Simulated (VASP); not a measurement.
A run of VASP 6.6.1:

The input INCAR:

```
SYSTEM = TaAl2
PREC = Accurate
ENCUT = 600
EDIFF = 1E-6
ISMEAR = 0
SIGMA = 0.2
LREAL = .False.
LASPH = .True.
NELM = 80
ALGO = Fast
ISIF = 3
LWAVE = .False.
LCHARG = .False.
GGA = PE
IBRION = 2
NSW = 80
EDIFFG = -0.025
```

The input KPOINTS:

```
Automatic mesh
0
Gamma
  8 8 2
  0 0 0
```

POSCAR

```
TaAl2
1.0
    2.8420180455      0.0175972808     -0.0073556869
    0.0175972808      2.7463833790      0.0099741067
   -0.0351151054      0.0476151055     13.5954090231
Ta Al
2 4
Direct
   -0.0066838337     -0.0057870338      0.0013269721
   -0.0070786376      0.0000188107      0.5021812495
    0.5035268081      0.5270505728      0.3475572800
    0.4968300866      0.5105180849      0.8482556664
    0.4980363701      0.4924537447      0.1509913845
    0.5153692064      0.4757458207      0.6496874475
```

Potentials or basis: VASP PAW PBE potentials, release 64 (Ta_pv, Al).

The run is started by

```sh
$ cat potpaw_PBE.64/Ta_pv/POTCAR potpaw_PBE.64/Al/POTCAR > POTCAR
$ mpirun -np 1 vasp_std > vasp.out
```

Hardware: 1 thread of Intel(R) Xeon(R) Platinum 8259CL CPU @ 2.50GHz (Skylake/Cascade Lake), on a shared host.

Problem. How long does it take, and how much memory?

Solution. Run time: 42 min on 1 thread of Intel(R) Xeon(R) Platinum 8259CL CPU @ 2.50GHz (Skylake/Cascade Lake) (shared host), peak memory 0.37 GiB. Counts: scf iterations 222, k points 68, ion steps 27.
